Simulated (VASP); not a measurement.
Here is a VASP 6.6.1 calculation.

File INCAR:

```
SYSTEM = AcO
PREC = Accurate
ENCUT = 520
EDIFF = 1E-6
ISMEAR = 0
SIGMA = 0.05
LREAL = .False.
LASPH = .True.
NELM = 80
ALGO = Normal
ISIF = 2
LWAVE = .False.
LCHARG = .True.
GGA = PS
LELF = .True.
LVHAR = .True.
NBANDS = 16
```

Contents of KPOINTS:

```
Automatic mesh
0
Gamma
  10 10 10
  0 0 0
```

POSCAR

```
AcO
1.0
    0.0000000000      2.6545524121      2.6545524121
    2.6545524121      0.0000000000      2.6545524121
    2.6545524121      2.6545524121      0.0000000000
Ac O
1 1
Direct
    0.5000000000      0.5000000000      0.5000000000
    0.0000000000      0.0000000000      0.0000000000
```

Potentials or basis: VASP PAW PBE potentials, release 64 (Ac, O).

Command:

```console
$ cat potpaw_PBE.64/Ac/POTCAR potpaw_PBE.64/O/POTCAR > POTCAR
$ mpirun -np 1 vasp_std > vasp.out
```

Question: What does it give for the band gap on the k mesh?

Answer: Zero (an odd number of electrons rules out a gap without spin polarisation).

Question: Estimate the pressure.

Answer: 0.0 GPa.

Caveat: the PAW data sets were made with another functional, which shifts forces and pressure a little; spin-orbit coupling is left out, which moves the levels of the heavy elements; an odd number of electrons without spin polarisation forces a metal; a magnetic or distorted state may lie lower.

Run time: the PBEsol single point behind this (2 atoms in its input) took 16 s (wall time) on one MPI rank of Intel Xeon 6975P-C (Granite Rapids). The host was shared with other jobs.
